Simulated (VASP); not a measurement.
Wanted: the native input for a VASP 6.6.1 run.

```yaml
Task: single point
Functional: PBEsol
Potentials_or_basis: VASP PAW PBE potentials, release 64 (Co)
Cutoff: 520 eV
k_mesh: 17 × 17 × 5
Occupations: fermi-dirac, width 0.1 eV
Spin: no spin polarisation
Dipole_correction: no
Further_INCAR_settings: ALGO = Normal; EDIFF = 1e-07; NBANDS = 26
```

The structure of Co lies in POSCAR:

```
Co
1.0
    2.4462291186      0.0000000000      0.0000000000
   -1.2231145593      2.1184965601      0.0000000000
    0.0000000000      0.0000000000      7.9628537526
Co
4
Direct
    1.0000000000      1.0000000000      1.0000000000
    1.0000000000      1.0000000000      0.5000000000
    0.3333333333      0.6666666667      0.2500000000
    0.6666666667      0.3333333333      0.7500000000
```

This cell differs from its parent crystal: volume scaled by 1.04.

These files were run (other wordings do the same):

INCAR

```
SYSTEM = Co
  ALGO = Normal
  EDIFF = 1E-7
  ENCUT = 520
  GGA = PS
  ISIF = 2
  ISMEAR = -1
  LASPH = .True.
  LCHARG = .False.
  LREAL = .False.
  LWAVE = .False.
  NBANDS = 26
  NELM = 100
  PREC = Accurate
  SIGMA = 0.1
```

KPOINTS

```
k-points
0
Gamma
  17 17 5
  0 0 0
```

Potentials or basis: VASP PAW PBE potentials, release 64 (Co).

Launch:

```console
$ cat potpaw_PBE.64/Co/POTCAR > POTCAR
$ mpirun -np 1 vasp_std > vasp.out
```

Results of the run:

```
Pressure               : -11.0 GPa
Band gap on the k mesh : zero (band 18 reaches 11.09 eV, above the bottom of band 19 at 10.08 eV)
```

Caveat: the PAW data sets were made with another functional, which shifts forces and pressure a little; the run has no spin polarisation.

It took 42 s on 1 thread of Intel(R) Xeon(R) 6975P-C (Granite Rapids), with other jobs on the host, peak memory 0.2 GiB.
